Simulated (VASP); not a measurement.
Input of a VASP 6.6.1 run:

INCAR

```
SYSTEM = AlRu
PREC     = Accurate       ! precision mode
ENCUT    = 500            ! plane-wave cutoff, eV
EDIFF    = 1E-7           ! SCF threshold, eV
ISMEAR   = -1             ! smearing method
SIGMA    = 0.05           ! smearing width, eV
LREAL    = .False.        ! projectors in reciprocal space
LASPH    = .True.         ! aspherical terms in the spheres
NELM     = 120            ! most SCF steps
ALGO     = Normal         ! electronic algorithm
ISIF     = 3              ! what is computed and relaxed
LWAVE    = .False.        ! write WAVECAR
LCHARG   = .False.        ! write CHGCAR
GGA      = PE             ! functional
IVDW     = 12             ! dispersion correction
IBRION   = 2              ! ionic algorithm
NSW      = 60             ! ionic steps
EDIFFG   = -0.01          ! ionic threshold
GGA_COMPAT= .False.      
NELMIN   = 4
```

KPOINTS

```
regular mesh
0
Gamma
  9 9 9
  0 0 0
```

File POSCAR:

```
AlRu
1.0
    2.9916000000      0.0000000000      0.0000000000
    0.0000000000      2.9916000000      0.0000000000
    0.0000000000      0.0000000000      2.9916000000
Ru Al
1 1
Direct
    0.5000000000      0.5000000000      0.5000000000
    0.0000000000      0.0000000000      0.0000000000
```

Potentials or basis: VASP PAW PBE potentials, release 64 (Ru_pv, Al).

Command:

```console
$ cat potpaw_PBE.64/Ru_pv/POTCAR potpaw_PBE.64/Al/POTCAR > POTCAR
$ mpirun -np 1 vasp_std > vasp.out
```

(1) Estimate the dispersion energy per atom.

(2) Predict the relaxed volume.

(3) What does it give for the space group after relaxing (to 0.1 Å)?

Results:

(1) -0.525 eV.

(2) 13.14 Å³/atom.

(3) Pm-3m (No. 221).

Time and hardware: the PBE+D3(BJ) cell relaxation behind this (2 atoms in its input) took 20 s on one MPI rank of Intel Xeon 8259CL. The host was shared, so the time is rough.
